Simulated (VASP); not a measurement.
Wanted: the native input for a VASP 6.6.1 run.

| Item | Value |
| --- | --- |
| Task | single point |
| Functional | LDA |
| Potentials or basis | VASP PAW LDA potentials, release 64 (Hf_pv, B) |
| Cutoff | 500 eV |
| k mesh | 12 × 12 × 10 |
| Occupations | gaussian, width 0.1 eV |
| Spin | no spin polarisation |
| Dipole correction | no |
| Further INCAR settings | ALGO = Normal; EDIFF = 1e-06; NBANDS = 15 |

The structure of HfB2 lies in POSCAR:

```
HfB2
1.0
    3.1028602614      0.0000000000      0.0000000000
   -1.5514301307      2.6871558108      0.0000000000
    0.0000000000      0.0000000000      3.4228329600
Hf B
1 2
Direct
    0.0000000000      0.0000000000      0.0000000000
    0.3333333333      0.6666666667      0.5000000000
    0.6666666667      0.3333333333      0.5000000000
```

The input as run:

INCAR

```
SYSTEM = HfB2
PREC = Accurate ; ENCUT = 500
EDIFF = 1E-6 ; ISMEAR = 0
SIGMA = 0.1 ; LREAL = .False.
LASPH = .True. ; NELM = 120
ALGO = Normal ; ISIF = 2
LWAVE = .False. ; LCHARG = .False.
NBANDS = 15 ; GGA_COMPAT = .False.
```

KPOINTS

```
Automatic mesh
0
Gamma
  12 12 10
  0 0 0
```

Potentials or basis: VASP PAW LDA potentials, release 64 (Hf_pv, B).

The run is started by

```sh
$ cat potpaw_LDA.64/Hf_pv/POTCAR potpaw_LDA.64/B/POTCAR > POTCAR
$ mpirun -np 1 vasp_std > vasp.out
```

It gave:

| Item | Value |
| --- | --- |
| Pressure | 0.7 GPa |
| Band gap on the k mesh | zero (bands 8 and 9 overlap by 1.35 eV) |

Caveat: spin-orbit coupling is left out, which moves the levels of the heavy elements.

It took 25 s on 1 thread of Intel Xeon 8481C, with other jobs on the host, peak memory 0.17 GiB.
